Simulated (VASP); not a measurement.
# LiNbO3 (R-3c) in VASP: notebook

LiNbO3 is run at these levels: PBE; tasks: single point.

All numbers are computed with VASP 6.6.1; they aren't measurements. Logs are shortened: lines on timing, memory, paths and dates and some standing lists are left out, and cuts for length are marked.

## (1) The cell of the first run

The structure is trigonal, space group R-3c (No. 167). The conventional cell has a = 5.101 Å, b = 5.101 Å, c = 13.795 Å, α = 90.00°, β = 90.00°, γ = 120.00°. Within 2.6 Å of Li (site symmetry 32) lie 3 O at 1.94 Å. Nb (site symmetry -3) has 6 O at 1.97 Å within 2.6 Å. Within 2.6 Å of O (site symmetry 2) lie 1 Li at 1.94 Å and 2 Nb at 1.97 Å.

## (2) Single point, PBE

File INCAR:

```
SYSTEM = LiNbO3
PREC = Accurate ; ENCUT = 520
EDIFF = 1E-7 ; ISMEAR = 0
SIGMA = 0.05 ; LREAL = .False.
LASPH = .True. ; NELM = 100
ALGO = Normal ; ISIF = 2
LWAVE = .False. ; LCHARG = .False.
GGA = PE ; NBANDS = 45
```

File KPOINTS:

```
regular mesh
0
Gamma
  6 6 6
  0 0 0
```

File POSCAR:

```
LiNbO3
1.0
    2.5506000000      1.4725895967      4.5984740720
   -2.5506000000      1.4725895967      4.5984740720
    0.0000000000     -2.9451791931      4.5984740721
Li Nb O
2 2 6
Direct
    0.2500000000      0.2500000000      0.2500000000
    0.7500000000      0.7500000000      0.7500000000
    0.0000000000      0.0000000000      0.0000000000
    0.5000000000      0.5000000000      0.5000000000
    0.1303353734      0.3696646266      0.7500000000
    0.7500000000      0.1303353734      0.3696646266
    0.3696646266      0.7500000000      0.1303353734
    0.8696646266      0.6303353734      0.2500000000
    0.2500000000      0.8696646266      0.6303353734
    0.6303353734      0.2500000000      0.8696646266
```

Potentials or basis: VASP PAW PBE potentials, release 64 (Li_sv, Nb_sv, O).

Started as:

```bash
$ cat potpaw_PBE.64/Li_sv/POTCAR potpaw_PBE.64/Nb_sv/POTCAR potpaw_PBE.64/O/POTCAR > POTCAR
$ mpirun -np 1 vasp_std > vasp.out
```

OUTCAR:

```text
SYSTEM = LiNbO3
   PREC = Accurate
   ENCUT = 520
   EDIFF = 1E-7
   ISMEAR = 0
   LREAL = .False.
   LASPH = .True.
   NELM = 100
   ISIF = 2
   GGA = PE

 ion  position               nearest neighbor table
   1  0.250  0.250  0.250-   8 1.94   9 1.94  10 1.94
   2  0.750  0.750  0.750-   5 1.94   6 1.94   7 1.94
   3  0.000  0.000  0.000-   7 1.97  10 1.97   8 1.97   5 1.97   9 1.97   6 1.97
   4  0.500  0.500  0.500-   6 1.97   9 1.97   8 1.97   5 1.97   7 1.97  10 1.97
   5  0.130  0.370  0.750-   2 1.94   3 1.97   4 1.97
   6  0.750  0.130  0.370-   2 1.94   4 1.97   3 1.97
   7  0.370  0.750  0.130-   2 1.94   3 1.97   4 1.97
   8  0.870  0.630  0.250-   1 1.94   3 1.97   4 1.97
   9  0.250  0.870  0.630-   1 1.94   4 1.97   3 1.97
  10  0.630  0.250  0.870-   1 1.94   3 1.97   4 1.97

  LATTYP: Found a trigonal (rhomboedric) cell.
 ALAT       =     5.4607732302
 COS(alpha) =     0.5636786920

  Lattice vectors:

 A1 = (   2.5506000000,   1.4725895967,   4.5984740720)
 A2 = (  -2.5506000000,   1.4725895967,   4.5984740720)
 A3 = (   0.0000000000,  -2.9451791931,   4.5984740721)

Analysis of symmetry for initial positions (statically):
=====================================================================
 Subroutine PRICEL returns:
 Original cell was already a primitive cell.

 Routine SETGRP: Setting up the symmetry group for a
 trigonal (rhombohedral) supercell.

 Subroutine GETGRP returns: Found 12 space group operations
 (whereof  6 operations were pure point group operations)
 out of a pool of 12 trial point group operations.

The static configuration has the point symmetry S_6 .
 The point group associated with its full space group is D_3d.

Analysis of symmetry for dynamics (positions and initial velocities):
=====================================================================
 Subroutine PRICEL returns:
 Original cell was already a primitive cell.

 Routine SETGRP: Setting up the symmetry group for a
 trigonal (rhombohedral) supercell.

 Subroutine GETGRP returns: Found 12 space group operations
 (whereof  6 operations were pure point group operations)
 out of a pool of 12 trial point group operations.

The dynamic configuration has the point symmetry S_6 .
 The point group associated with its full space group is D_3d.

[... 120 lines left out ...]
   ISIF   =      2    stress and relaxation
   ISYM   =      2    0-nonsym 1-usesym 2-fastsym
   POTIM  = 0.5000    time-step for ionic-motion
   TEBEG  =    0.0;   TEEND  =   0.0 temperature during run
   PSTRESS=    0.0 pullay stress
   NELECT =      68.0000    total number of electrons
   NUPDOWN=      -1.0000    fix difference up-down
   EMIN   =  10.00;   EMAX   =-10.00  energy-range for DOS
   EFERMI =   0.00;   METHOD = LEGACY
   ISMEAR =     0;   SIGMA  =   0.05  broadening in eV -4-tet -1-fermi 0-gaus
   EFERMI_NEDOS =   21; number of points for ismear=-14 and -15
   IALGO  =     38    algorithm
   IMIX   =      4    mixing-type and parameters
     AMIX     =   0.40;   BMIX     =  1.00
     AMIX_MAG =   1.60;   BMIX_MAG =  1.00
  volume/ion in A,a.u.               =      10.36        69.93
  Fermi-wavevector in a.u.,A,eV,Ry     =   1.422596  2.688316 27.535172  2.023778
  Thomas-Fermi vector in A             =   2.543283
   LORBIT       =      0    0 simple, 1 ext, 2 COOP (PROOUT), +10 PAW based schemes
   GGA     = PE    functional components
   LHFCALC =     F    Hartree Fock is set to
   AEXX    =    0.0000 exact exchange contribution
   IVDW    =     0    specifies the selected vdW correction
   LEPSILON=     F    determine dielectric tensor
   LRPA    =     F    only Hartree local field effects (RPA)
 non-spin polarized calculation
 Gauss-broadening in eV      SIGMA  =   0.05
  energy-cutoff  :      520.00
  volume of cell :      103.63
 maximum number of plane-waves:      2811
 NGX is ok and might be reduce to    42

 number of electron      68.0000029 magnetization

 Free energy of the ion-electron system (eV)
  ---------------------------------------------------
  ext. energy  EPLUGINS =         0.00000000
  ---------------------------------------------------
  free energy    TOTEN  =       -79.56144132 eV

  energy without entropy =      -79.56144132  energy(sigma->0) =      -79.56144132

 E-fermi :   4.2861     XC(G=0): -10.9192

 val. band max:        3.9727207642   @ k =  -0.1667   0.1667   0.0000
 cond. band min:       6.5943512700   @ k =   0.5000   0.5000   0.0000
 fundamental gap:      2.6216305058
 Fermi energy:         4.2861153611

 k-point     1 :       0.0000    0.0000    0.0000
  band No.  band energies     occupation
      1     -50.3587      2.00000
      2     -50.3406      2.00000
      3     -38.8347      2.00000
      4     -38.8327      2.00000
      5     -26.6493      2.00000
      6     -26.6493      2.00000
[... 1141 lines left out ...]
     44      14.0448      0.00000
     45      14.3480      0.00000

 [... further k-points ...]

------------------------ aborting loop because EDIFF is reached ----------------------------------------

  FORCE on cell =-STRESS in cart. coord.  units (eV):
  Direction    XX          YY          ZZ          XY          YZ          ZX
  --------------------------------------------------------------------------------------
  -------------------------------------------------------------------------------------
  Total        7.8074044      7.8074044      4.8040220      0.0000000     -0.0000000      0.0000000
  in kB      120.7058126    120.7058126     74.2722350      0.0000000     -0.0000000      0.0000000
  external PRESSURE =     105.2279534 kB  Pullay stress =       0.0000000 kB

 VOLUME and BASIS-vectors are now :
 -----------------------------------------------------------------------------
  energy-cutoff  :      520.00
  volume of cell :      103.63
      direct lattice vectors                 reciprocal lattice vectors
     2.550600000  1.472589597  4.598474072     0.196032306  0.113179305  0.072487814
    -2.550600000  1.472589597  4.598474072    -0.196032306  0.113179305  0.072487814
     0.000000000 -2.945179193  4.598474072     0.000000000 -0.226358609  0.072487814

 POSITION                                       TOTAL-FORCE (eV/Angst)
 -----------------------------------------------------------------------------------
      0.00000      0.00000      3.44886         0.000000     -0.000000      0.000000
      0.00000      0.00000     10.34657         0.000000     -0.000000      0.000000
      0.00000      0.00000      0.00000         0.000000     -0.000000      0.000000
      0.00000      0.00000      6.89771         0.000000     -0.000000      0.000000
     -0.61043     -1.47259      5.74809        -0.376514     -0.000000     -0.000000
      1.58052      0.20764      5.74809         0.188257     -0.326071      0.000000
     -0.97008      1.26495      5.74809         0.188257      0.326071     -0.000000
      0.61043      1.47259      8.04733         0.376514     -0.000000     -0.000000
     -1.58052     -0.20764      8.04733        -0.188257      0.326071     -0.000000
      0.97008     -1.26495      8.04733        -0.188257     -0.326071      0.000000
 -----------------------------------------------------------------------------------
    total drift:                               -0.000000     -0.000000     -0.000000

  FREE ENERGIE OF THE ION-ELECTRON SYSTEM (eV)
  ---------------------------------------------------
  free  energy   TOTEN  =       -79.5614413196 eV

  energy  without entropy=      -79.5614413196  energy(sigma->0) =      -79.56144132
```

OSZICAR:

```text
N       E                     dE             d eps       ncg     rms          rms(c)
DAV:   1     0.729093168031E+03    0.72909E+03   -0.36980E+04  2880   0.160E+03
DAV:   2    -0.317193707548E+02   -0.76081E+03   -0.73501E+03  3693   0.545E+02
DAV:   3    -0.921636843565E+02   -0.60444E+02   -0.59934E+02  4296   0.143E+02
DAV:   4    -0.975571887353E+02   -0.53935E+01   -0.53756E+01  5072   0.383E+01
DAV:   5    -0.978105894254E+02   -0.25340E+00   -0.25329E+00  4358   0.621E+00    0.276E+01
DAV:   6    -0.793934063154E+02    0.18417E+02   -0.80664E+01  4144   0.530E+01    0.883E+00
DAV:   7    -0.795308405336E+02   -0.13743E+00   -0.72688E+00  4694   0.140E+01    0.546E+00
DAV:   8    -0.795442893666E+02   -0.13449E-01   -0.71345E-01  4512   0.536E+00    0.161E+00
DAV:   9    -0.795554919214E+02   -0.11203E-01   -0.65986E-02  4228   0.173E+00    0.853E-01
DAV:  10    -0.795614378567E+02   -0.59459E-02   -0.21911E-02  3888   0.104E+00    0.132E-01
DAV:  11    -0.795614212889E+02    0.16568E-04   -0.20426E-03  4182   0.287E-01    0.539E-02
DAV:  12    -0.795614354546E+02   -0.14166E-04   -0.34399E-04  4248   0.144E-01    0.185E-02
DAV:  13    -0.795614425898E+02   -0.71351E-05   -0.41278E-05  4646   0.344E-02    0.818E-03
DAV:  14    -0.795614415854E+02    0.10043E-05   -0.61548E-06  3611   0.125E-02    0.281E-03
DAV:  15    -0.795614413681E+02    0.21729E-06   -0.71231E-07  4079   0.712E-03    0.224E-03
DAV:  16    -0.795614413196E+02    0.48579E-07   -0.12071E-07  2160   0.307E-03
   1 F= -.79561441E+02 E0= -.79561441E+02  d E =-.679510E-20
```

Wall time 3.4 min (1 thread of AMD EPYC 9R14 (Zen 4), shared host); peak memory 0.28 GiB.

What came out:

```
Free energy            : -79.5614 eV
Largest force          : 0.377 eV/Å
Band gap on the k mesh : 2.62 eV (least direct gap 2.79 eV)
```

Forces on the atoms (eV/Å):
```
Li   0.000  0.000  0.000
Li   0.000  0.000  0.000
Nb   0.000  0.000  0.000
Nb   0.000  0.000  0.000
O   -0.377  0.000  0.000
O    0.188 -0.326  0.000
O    0.188  0.326  0.000
O    0.377  0.000  0.000
O   -0.188  0.326  0.000
O   -0.188 -0.326  0.000
```

Caveat: the cutoff is under 1.25 times the usual one of these potentials, so pressure, stress and relaxed cells hold a basis-set (Pulay) error. A k mesh can miss the band edges.

## (3) Single point, PBE

This run uses another cell than the first one, of 10.50 Å³/atom.

File INCAR:

```
SYSTEM = LiNbO3
  PREC = Accurate
  ENCUT = 520
  EDIFF = 1E-7
  ISMEAR = 0
  SIGMA = 0.05
  LREAL = .FALSE.
  LASPH = .TRUE.
  NELM = 80
  ALGO = Normal
  ISIF = 2
  LWAVE = .FALSE.
  LCHARG = .TRUE.
  GGA = PE
  LELF = .TRUE.
  LVHAR = .TRUE.
  NBANDS = 45
```

File KPOINTS:

```
regular mesh
0
G
  6 6 6
  0 0 0
```

POSCAR: that of step 2 with these lines changed.

```diff
@@ -2,5 +2,5 @@
 1.0
-    2.5506000000      1.4725895967      4.5984740720
-   -2.5506000000      1.4725895967      4.5984740720
-    0.0000000000     -2.9451791931      4.5984740721
+    2.6115267350      1.5077656635      4.4452000000
+   -2.6115267350      1.5077656635      4.4452000000
+    0.0000000000     -3.0155313268      4.4452000000
 Li Nb O
```

Potentials or basis: VASP PAW PBE potentials, release 64 (Li_sv, Nb_sv, O).

Started as:

```bash
$ cat potpaw_PBE.64/Li_sv/POTCAR potpaw_PBE.64/Nb_sv/POTCAR potpaw_PBE.64/O/POTCAR > POTCAR
$ mpirun -np 1 vasp_std > vasp.out
```

OUTCAR:

```text
SYSTEM = LiNbO3
   PREC = Accurate
   ENCUT = 520
   EDIFF = 1E-7
   ISMEAR = 0
   LREAL = .FALSE.
   LASPH = .TRUE.
   NELM = 80
   ISIF = 2
   GGA = PE

 ion  position               nearest neighbor table
   1  0.250  0.250  0.250-   9 1.99  10 1.99   8 1.99
   2  0.750  0.750  0.750-   6 1.99   7 1.99   5 1.99
   3  0.000  0.000  0.000-   6 1.97   9 1.97   7 1.97  10 1.97   5 1.97   8 1.97
   4  0.500  0.500  0.500-   7 1.97  10 1.97   9 1.97   6 1.97   5 1.97   8 1.97
   5  0.130  0.370  0.750-   3 1.97   4 1.97   2 1.99
   6  0.750  0.130  0.370-   3 1.97   4 1.97   2 1.99
   7  0.370  0.750  0.130-   4 1.97   3 1.97   2 1.99
   8  0.870  0.630  0.250-   3 1.97   4 1.97   1 1.99
   9  0.250  0.870  0.630-   3 1.97   4 1.97   1 1.99
  10  0.630  0.250  0.870-   4 1.97   3 1.97   1 1.99

  LATTYP: Found a trigonal (rhomboedric) cell.
 ALAT       =     5.3715204760
 COS(alpha) =     0.5272576857

  Lattice vectors:

 A1 = (   2.6115267350,   1.5077656635,   4.4452000000)
 A2 = (  -2.6115267350,   1.5077656635,   4.4452000000)
 A3 = (   0.0000000000,  -3.0155313268,   4.4452000000)

Analysis of symmetry for initial positions (statically):
=====================================================================
 Subroutine PRICEL returns:
 Original cell was already a primitive cell.

 Routine SETGRP: Setting up the symmetry group for a
 trigonal (rhombohedral) supercell.

 Subroutine GETGRP returns: Found 12 space group operations
 (whereof  6 operations were pure point group operations)
 out of a pool of 12 trial point group operations.

The static configuration has the point symmetry S_6 .
 The point group associated with its full space group is D_3d.

Analysis of symmetry for dynamics (positions and initial velocities):
[... 153 lines left out ...]
   GGA     = PE    functional components
   LHFCALC =     F    Hartree Fock is set to
   AEXX    =    0.0000 exact exchange contribution
   IVDW    =     0    specifies the selected vdW correction
   LEPSILON=     F    determine dielectric tensor
   LRPA    =     F    only Hartree local field effects (RPA)
 non-spin polarized calculation
 Gauss-broadening in eV      SIGMA  =   0.05
  energy-cutoff  :      520.00
  volume of cell :      105.02
 maximum number of plane-waves:      2890
   NGX = 19   NGY = 19   NGZ = 19

 number of electron      68.0000009 magnetization

 Free energy of the ion-electron system (eV)
  ---------------------------------------------------
  ext. energy  EPLUGINS =         0.00000000
  ---------------------------------------------------
  free energy    TOTEN  =       -79.63291406 eV

  energy without entropy =      -79.63291406  energy(sigma->0) =      -79.63291406

 E-fermi :   4.2114     XC(G=0): -10.8643

 val. band max:        3.8754687144   @ k =   0.0000   0.0000   0.0000
 cond. band min:       6.4842876319   @ k =   0.5000   0.5000   0.0000
 fundamental gap:      2.6088189175
 Fermi energy:         4.2114250093

 k-point     1 :       0.0000    0.0000    0.0000
  band No.  band energies     occupation
      1     -50.5099      2.00000
      2     -50.4928      2.00000
      3     -39.0875      2.00000
      4     -39.0854      2.00000
      5     -26.7770      2.00000
      6     -26.7770      2.00000
[... 1141 lines left out ...]
     44      13.8898      0.00000
     45      14.1476      0.00000

 [... further k-points ...]

------------------------ aborting loop because EDIFF is reached ----------------------------------------

  FORCE on cell =-STRESS in cart. coord.  units (eV):
  Direction    XX          YY          ZZ          XY          YZ          ZX
  --------------------------------------------------------------------------------------
  -------------------------------------------------------------------------------------
  Total        3.3097198      3.3097198      6.6198903      0.0000000      0.0000000      0.0000000
  in kB       50.4929719     50.4929719    100.9928188      0.0000000      0.0000000      0.0000000
  external PRESSURE =      67.3262542 kB  Pullay stress =       0.0000000 kB

 VOLUME and BASIS-vectors are now :
 -----------------------------------------------------------------------------
  energy-cutoff  :      520.00
  volume of cell :      105.02
      direct lattice vectors                 reciprocal lattice vectors
     2.611526735  1.507765664  4.445200000     0.191458886  0.110538839  0.074987252
    -2.611526735  1.507765664  4.445200000    -0.191458886  0.110538839  0.074987252
     0.000000000 -3.015531327  4.445200000     0.000000000 -0.221077679  0.074987252

 POSITION                                       TOTAL-FORCE (eV/Angst)
 -----------------------------------------------------------------------------------
      0.00000      0.00000      3.33390         0.000000      0.000000     -0.000000
      0.00000      0.00000     10.00170         0.000000      0.000000     -0.000000
      0.00000      0.00000      0.00000         0.000000      0.000000     -0.000000
      0.00000      0.00000      6.66780         0.000000      0.000000     -0.000000
     -0.62501     -1.50777      5.55650        -0.186526      0.000000      0.000000
      1.61827      0.21260      5.55650         0.093263     -0.161536     -0.000000
     -0.99326      1.29516      5.55650         0.093263      0.161536     -0.000000
      0.62501      1.50777      7.77910         0.186526      0.000000      0.000000
     -1.61827     -0.21260      7.77910        -0.093263      0.161536     -0.000000
      0.99326     -1.29516      7.77910        -0.093263     -0.161536     -0.000000
 -----------------------------------------------------------------------------------
    total drift:                               -0.000000      0.000000     -0.000000

  FREE ENERGIE OF THE ION-ELECTRON SYSTEM (eV)
  ---------------------------------------------------
  free  energy   TOTEN  =       -79.6329140580 eV

  energy  without entropy=      -79.6329140580  energy(sigma->0) =      -79.63291406
```

OSZICAR:

```text
N       E                     dE             d eps       ncg     rms          rms(c)
DAV:   1     0.733911765072E+03    0.73391E+03   -0.36922E+04  2880   0.160E+03
DAV:   2    -0.302882260863E+02   -0.76420E+03   -0.73834E+03  3662   0.544E+02
DAV:   3    -0.924454928308E+02   -0.62157E+02   -0.61639E+02  4360   0.144E+02
DAV:   4    -0.976306400060E+02   -0.51851E+01   -0.51690E+01  5072   0.375E+01
DAV:   5    -0.978749658326E+02   -0.24433E+00   -0.24422E+00  4320   0.609E+00    0.273E+01
DAV:   6    -0.795240808794E+02    0.18351E+02   -0.80775E+01  4168   0.527E+01    0.894E+00
DAV:   7    -0.796097996540E+02   -0.85719E-01   -0.74356E+00  4675   0.143E+01    0.538E+00
DAV:   8    -0.796187030089E+02   -0.89034E-02   -0.76967E-01  4600   0.563E+00    0.162E+00
DAV:   9    -0.796272070267E+02   -0.85040E-02   -0.76514E-02  4154   0.193E+00    0.888E-01
DAV:  10    -0.796329936535E+02   -0.57866E-02   -0.25981E-02  3960   0.113E+00    0.149E-01
DAV:  11    -0.796328934928E+02    0.10016E-03   -0.26800E-03  4134   0.331E-01    0.576E-02
DAV:  12    -0.796329076915E+02   -0.14199E-04   -0.34824E-04  4278   0.151E-01    0.175E-02
DAV:  13    -0.796329156134E+02   -0.79218E-05   -0.52034E-05  4630   0.368E-02    0.975E-03
DAV:  14    -0.796329144073E+02    0.12061E-05   -0.87861E-06  3875   0.152E-02    0.287E-03
DAV:  15    -0.796329141602E+02    0.24708E-06   -0.98621E-07  4047   0.840E-03    0.201E-03
DAV:  16    -0.796329140602E+02    0.10007E-06   -0.14888E-07  2632   0.339E-03    0.382E-04
DAV:  17    -0.796329140580E+02    0.21437E-08   -0.42884E-08  1915   0.135E-03
   1 F= -.79632914E+02 E0= -.79632914E+02  d E =-.505729E-23
```

Run time: 3.1 min. Hardware: 1 thread of AMD EPYC 9R14 (Zen 4), shared host; peak memory 0.28 GiB.

What came out:

```
Free energy            : -79.6329 eV
Largest force          : 0.187 eV/Å
Band gap on the k mesh : 2.61 eV (least direct gap 2.68 eV)
```

Forces in eV/Å, atoms in the order of the input:
```
Li   0.000  0.000  0.000
Li   0.000  0.000  0.000
Nb   0.000  0.000  0.000
Nb   0.000  0.000  0.000
O   -0.187  0.000  0.000
O    0.093 -0.162  0.000
O    0.093  0.162  0.000
O    0.187  0.000  0.000
O   -0.093  0.162  0.000
O   -0.093 -0.162  0.000
```

Caveat: the cutoff is under 1.25 times the usual one of these potentials, so pressure, stress and relaxed cells hold a basis-set (Pulay) error. A k mesh can miss the band edges.

(Continued in part 2 of 2.)
